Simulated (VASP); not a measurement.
# Ag (Fm-3m) in VASP: single point with PBE

Aim: the single point of Ag with PBE.

Everything below comes from runs of VASP 6.6.1. Logs are shortened: lines on timing, memory, paths and dates and some standing lists are left out, and cuts for length are marked.

### Step 1. The cell of the first run

The structure is cubic, space group Fm-3m (No. 225). The conventional cell has a = 4.149 Å, b = 4.149 Å, c = 4.149 Å, α = 90.00°, β = 90.00°, γ = 90.00°. Ag (site symmetry m-3m) has 12 Ag at 2.93 Å within 3.9 Å.

### Step 2. Single point, PBE

File INCAR:

```
SYSTEM = Ag
PREC = Accurate
ENCUT = 500
EDIFF = 1E-6
ISMEAR = 1
SIGMA = 0.1
LREAL = .False.
LASPH = .True.
NELM = 120
ALGO = Normal
ISIF = 2
LWAVE = .False.
LCHARG = .False.
GGA = PE
NBANDS = 12
GGA_COMPAT = .False.
```

File KPOINTS:

```
Automatic mesh
0
Gamma
  16 16 16
  0 0 0
```

File POSCAR:

```
Ag
1.0
    0.0000000000      2.0743725493      2.0743725493
    2.0743725493      0.0000000000      2.0743725493
    2.0743725493      2.0743725493      0.0000000000
Ag
1
Direct
    0.0000000000      0.0000000000      0.0000000000
```

Potentials or basis: VASP PAW PBE potentials, release 64 (Ag).

Launch:

```sh
> cat potpaw_PBE.64/Ag/POTCAR > POTCAR
> mpirun -np 1 vasp_std > vasp.out
```

OUTCAR:

```text
SYSTEM = Ag
   PREC = Accurate
   ENCUT = 500
   EDIFF = 1E-6
   ISMEAR = 1
   LREAL = .False.
   LASPH = .True.
   NELM = 120
   ISIF = 2
   GGA = PE

 ion  position               nearest neighbor table
   1  0.000  0.000  0.000-

  LATTYP: Found a face centered cubic cell.
 ALAT       =     4.1487450986

  Lattice vectors:

 A1 = (   0.0000000000,   2.0743725493,   2.0743725493)
 A2 = (   2.0743725493,   0.0000000000,   2.0743725493)
 A3 = (   2.0743725493,   2.0743725493,   0.0000000000)

Analysis of symmetry for initial positions (statically):
=====================================================================
 Subroutine PRICEL returns:
 Original cell was already a primitive cell.

 Routine SETGRP: Setting up the symmetry group for a
 face centered cubic supercell.

 Subroutine GETGRP returns: Found 48 space group operations
 (whereof 48 operations were pure point group operations)
 out of a pool of 48 trial point group operations.

The static configuration has the point symmetry O_h .

Analysis of symmetry for dynamics (positions and initial velocities):
=====================================================================
 Subroutine PRICEL returns:
 Original cell was already a primitive cell.

 Routine SETGRP: Setting up the symmetry group for a
 face centered cubic supercell.

 Subroutine GETGRP returns: Found 48 space group operations
 (whereof 48 operations were pure point group operations)
 out of a pool of 48 trial point group operations.

The dynamic configuration has the point symmetry O_h .

 Subroutine INISYM returns: Found 48 space group operations
 (whereof 48 operations are pure point group operations),
 and found     1 'primitive' translations

----------------------------------------------------------------------------------------

                                     Primitive cell

  volume of cell :      17.8521

  direct lattice vectors                    reciprocal lattice vectors
     0.000000000  2.074372549  2.074372549    -0.241036742  0.241036742  0.241036742
     2.074372549  0.000000000  2.074372549     0.241036742 -0.241036742  0.241036742
     2.074372549  2.074372549  0.000000000     0.241036742  0.241036742 -0.241036742

  length of vectors
     2.933605793  2.933605793  2.933605793     0.417487883  0.417487883  0.417487883

  position of ions in fractional coordinates (direct lattice)
     0.000000000  0.000000000  0.000000000

  ion indices of the primitive-cell ions
   primitive index   ion index
[... 76 lines left out ...]
   NSW    =      0    number of steps for IOM
   IBRION =     -1    ionic relax: 0-MD 1-quasi-New 2-CG
   NFREE  =      0    steps in history (QN), initial steepest desc. (CG)
   ISIF   =      2    stress and relaxation
   ISYM   =      2    0-nonsym 1-usesym 2-fastsym
   POTIM  = 0.5000    time-step for ionic-motion
   TEBEG  =    0.0;   TEEND  =   0.0 temperature during run
   PSTRESS=    0.0 pullay stress
   NELECT =      11.0000    total number of electrons
   NUPDOWN=      -1.0000    fix difference up-down
   EMIN   =  10.00;   EMAX   =-10.00  energy-range for DOS
   EFERMI =   0.00;   METHOD = LEGACY
   ISMEAR =     1;   SIGMA  =   0.10  broadening in eV -4-tet -1-fermi 0-gaus
   EFERMI_NEDOS =   21; number of points for ismear=-14 and -15
   IALGO  =     38    algorithm
   IMIX   =      4    mixing-type and parameters
     AMIX     =   0.40;   BMIX     =  1.00
     AMIX_MAG =   1.60;   BMIX_MAG =  1.00
  volume/ion in A,a.u.               =      17.85       120.47
  Fermi-wavevector in a.u.,A,eV,Ry     =   1.393079  2.632537 26.404393  1.940668
  Thomas-Fermi vector in A             =   2.516759
   LORBIT       =      0    0 simple, 1 ext, 2 COOP (PROOUT), +10 PAW based schemes
   GGA     = PE    functional components
   LHFCALC =     F    Hartree Fock is set to
   AEXX    =    0.0000 exact exchange contribution
   IVDW    =     0    specifies the selected vdW correction
   LEPSILON=     F    determine dielectric tensor
   LRPA    =     F    only Hartree local field effects (RPA)
 non-spin polarized calculation
 Methfessel and Paxton  Order N= 1 SIGMA  =   0.10
  energy-cutoff  :      500.00
  volume of cell :       17.85
 maximum number of plane-waves:       469
 NGX is ok and might be reduce to    24

 number of electron      11.0000000 magnetization

 Free energy of the ion-electron system (eV)
  ---------------------------------------------------
  ext. energy  EPLUGINS =         0.00000000
  ---------------------------------------------------
  free energy    TOTEN  =        -2.71897006 eV

  energy without entropy =       -2.71847130  energy(sigma->0) =       -2.71880381

 E-fermi :   7.7584     XC(G=0): -11.9373

 val. band max:        7.7337414252   @ k =   0.5000   0.0625   0.0000
 cond. band min:       7.7641966335   @ k =   0.5000   0.1875   0.0625
 fundamental gap:      0.0304552082
 Fermi energy:         7.7584160958

 k-point     1 :       0.0000    0.0000    0.0000
  band No.  band energies     occupation
      1       0.3716      2.00000
      2       3.1640      2.00000
      3       3.1640      2.00000
      4       3.1640      2.00000
      5       4.1168      2.00000
      6       4.1168      2.00000
      7      23.7256      0.00000
      8      27.0318      0.00000
      9      27.0318      0.00000
     10      27.0318      0.00000
     11      31.7291      0.00000
     12      32.5867      0.00000
[... 331 lines left out ...]
 k-point    24 :      -0.0625    0.0625    0.0000
  band No.  band energies     occupation
      1       0.6809      2.00000
      2       3.0856      2.00000
      3       3.2384      2.00000
      4       3.2652      2.00000
      5       4.0444      2.00000
      6       4.1362      2.00000
      7      23.6525      0.00000
      8      25.0435      0.00000
      9      26.3940      0.00000
     10      27.6012      0.00000
     11      30.8144      0.00000
     12      32.5375      0.00000

 [... further k-points ...]
[... 5 lines left out ...]
  --------------------------------------------------------------------------------------
  -------------------------------------------------------------------------------------
  Total       -0.0121004     -0.0121004     -0.0121004     -0.0000000      0.0000000      0.0000000
  in kB       -1.0859782     -1.0859782     -1.0859782     -0.0000000      0.0000000      0.0000000
  external PRESSURE =      -1.0859782 kB  Pullay stress =       0.0000000 kB

 VOLUME and BASIS-vectors are now :
 -----------------------------------------------------------------------------
  energy-cutoff  :      500.00
  volume of cell :       17.85
      direct lattice vectors                 reciprocal lattice vectors
     0.000000000  2.074372549  2.074372549    -0.241036742  0.241036742  0.241036742
     2.074372549  0.000000000  2.074372549     0.241036742 -0.241036742  0.241036742
     2.074372549  2.074372549  0.000000000     0.241036742  0.241036742 -0.241036742

 POSITION                                       TOTAL-FORCE (eV/Angst)
 -----------------------------------------------------------------------------------
      0.00000      0.00000      0.00000         0.000000      0.000000      0.000000
 -----------------------------------------------------------------------------------
    total drift:                               -0.000000      0.000000     -0.000000

  FREE ENERGIE OF THE ION-ELECTRON SYSTEM (eV)
  ---------------------------------------------------
  free  energy   TOTEN  =        -2.7189700615 eV

  energy  without entropy=       -2.7184713049  energy(sigma->0) =       -2.71880381
```

OSZICAR:

```text
N       E                     dE             d eps       ncg     rms          rms(c)
DAV:   1     0.513275153120E+02    0.51328E+02   -0.53440E+03  3528   0.797E+02
DAV:   2    -0.216908544575E+01   -0.53497E+02   -0.50572E+02  4032   0.189E+02
DAV:   3    -0.295740697589E+01   -0.78832E+00   -0.78798E+00  4108   0.244E+01
DAV:   4    -0.295990289244E+01   -0.24959E-02   -0.24958E-02  3948   0.144E+00
DAV:   5    -0.295992412743E+01   -0.21235E-04   -0.21235E-04  4232   0.119E-01    0.463E+00
DAV:   6    -0.272786562500E+01    0.23206E+00   -0.94512E-01  3780   0.863E+00    0.308E+00
DAV:   7    -0.272145418596E+01    0.64114E-02   -0.73588E-03  4064   0.821E-01    0.176E+00
DAV:   8    -0.271895706310E+01    0.24971E-02   -0.69230E-04  3876   0.203E-01    0.790E-02
DAV:   9    -0.271896484171E+01   -0.77786E-05   -0.80029E-06  4156   0.203E-02    0.245E-02
DAV:  10    -0.271897045814E+01   -0.56164E-05   -0.39685E-06  3924   0.188E-02    0.517E-03
DAV:  11    -0.271897006148E+01    0.39665E-06   -0.72368E-08  2144   0.222E-03
   1 F= -.27189701E+01 E0= -.27188038E+01  d E =-.498757E-03
```

stdout:

```text
POSCAR found type information on POSCAR Ag
 POSCAR found :  1 types and       1 ions
 scaLAPACK will be used
 LDA part: xc-table for (Slater+PW92), standard interpolation
 POSCAR, INCAR and KPOINTS ok, starting setup
 FFT: planning ... GRIDC
 FFT: planning ... GRID_SOFT
 FFT: planning ... GRID
 WAVECAR not read
 entering main loop
```

Run time: 21 s. Hardware: 1 thread of Intel Xeon 8481C, shared host; peak memory 0.16 GiB.

What came out:

- Free energy: -2.7190 eV
- Pressure: -0.1 GPa
- Band gap on the k mesh: zero (an odd number of electrons rules out a gap without spin polarisation)

The gap in the log of VASP goes by the Fermi energy; the results here count the filled bands.